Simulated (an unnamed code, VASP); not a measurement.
**One calculation of Ni, two programs**

File INCAR:

```
ALGO = Normal
EDIFF = 1E-6
ENCUT = 520
GGA = PE
ISIF = 2
ISMEAR = 0
ISPIN = 2
LASPH = T
LCHARG = T
LELF = T
LMAXMIX = 4
LORBIT = 11
LREAL = F
LVHAR = T
LWAVE = F
MAGMOM = 0.8 -0.8
NBANDS = 21
NELM = 150
PREC = Accurate
SIGMA = 0.05
```

The input KPOINTS:

```
k-points
0
Gamma
  20 20 10
```

POSCAR

```
Ni
1.0
    2.4835117988      0.0000000000      0.0000000000
   -1.2417558994      2.1507843084      0.0000000000
    0.0000000000      0.0000000000      4.0896851390
Ni
2
Direct
    0.3333333333      0.6666666667      0.7500000000
    0.6666666667      0.3333333333      0.2500000000
```

Input for the unnamed code:

```yaml
crystal:
  lattice:
    - [2.4835117988, 0.0, 0.0]
    - [-1.2417558994, 2.1507843084, 0.0]
    - [0.0, 0.0, 4.089685139]
  atoms:
    - { symbol: Ni, position: [0.3333333333, 0.6666666667, 0.75], spin: 0.8 }
    - { symbol: Ni, position: [0.6666666667, 0.3333333333, 0.25], spin: -0.8 }
basis:
  ecutwfc: 420
  ecutrho_ratio: 4
kpoints:
  mp_grid: { grid: [20, 20, 10] }
hamiltonian:
  xc: pbe
scf:
  occupations: { method: gaussian, width: 0.05 }
output:
  forces: true
  stress: true
  eigenvalues: true
  populations: true
magnetization:
  spin_polarized: true
```

Alike in both runs: task single point; functional PBE; k mesh 20 × 20 × 10; occupations gaussian, width 0.05 eV; collinear spin.

```csv
,VASP,unnamed code
version,VASP 6.6.1,unnamed code
potentials or method,"VASP PAW PBE potentials, release 64 (Ni)","scalar-relativistic, plane waves, PAW"
plane-wave cutoff (eV),520,420
valence electrons in the cell,20,36
```

|  | VASP | unnamed code | unnamed code less VASP |
| --- | --- | --- | --- |
| pressure (GPa) | -0.7 | -0.1 | +0.63 |
| traceless stress, the component that is largest in VASP (GPa) | 1.25 | -0.01 | -1.260 |
| net moment per atom (μB) | 0.00 | 0.64 | +0.643 |
| size of the moment on the site where the two differ most (μB) | 0.30 | 0.68 | +0.385 |

The net moments are unlike, so the other rows may belong to different states. Site moments also hang on the region over which each program counts them. VASP's potentials hold 20 valence electrons a cell and the unnamed code's 36, so a difference there can come from the potentials and not from the codes. The unnamed code's warnings: seeded moment not kept.
